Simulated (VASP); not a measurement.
A run of VASP 6.6.1:

POSCAR

```
Sb
1.0
    2.1250856202      1.2269187549      3.7072099901
   -2.1250856202      1.2269187549      3.7072099901
    0.0000000000     -2.4538375098      3.7072099901
Sb
2
Direct
    0.7665100000      0.7665100000      0.7665100000
    0.2334900000      0.2334900000      0.2334900000
```

The input INCAR.step1:

```
PREC = Accurate ; ENCUT = 520
EDIFF = 1E-5 ; ISMEAR = -1
SIGMA = 0.05 ; LREAL = F
LASPH = T ; NELM = 60
ALGO = Normal ; ISIF = 2
LWAVE = T ; LCHARG = F
GGA = PE ; NBANDS = 12
```

The input INCAR.step2:

```
PREC = Accurate ; ENCUT = 520
EDIFF = 1E-7 ; ISMEAR = -1
SIGMA = 0.05 ; LREAL = F
LASPH = T ; NELM = 60
ALGO = Normal ; ISIF = 2
LWAVE = F ; LCHARG = F
GGA = B5 ; LHFCALC = T
AEXX = 0.5 ; ALDAX = 0.5
AGGAX = 0.5 ; AGGAC = 1.0
ALDAC = 0.0 ; PRECFOCK = Normal
ISTART = 1 ; NBANDS = 12
```

KPOINTS

```
Automatic mesh
0
Gamma
  4 4 4
```

Potentials or basis: VASP PAW PBE potentials, release 64 (Sb).

Launch:

```console
$ cat potpaw_PBE.64/Sb/POTCAR > POTCAR
$ cp INCAR.step1 INCAR
$ mpirun -np 1 vasp_std > vasp.out
$ cp INCAR.step2 INCAR
$ mpirun -np 1 vasp_std > vasp.out
```

Hardware: 1 thread of AMD EPYC 9R45 96-Core Processor (Zen 5) (shared host).

Q: How long does it take, and how much memory?

A: It took 9.1 min on 1 thread of AMD EPYC 9R45 96-Core Processor (Zen 5), on a shared host, peak memory 0.18 GiB. Counts: k points 13.
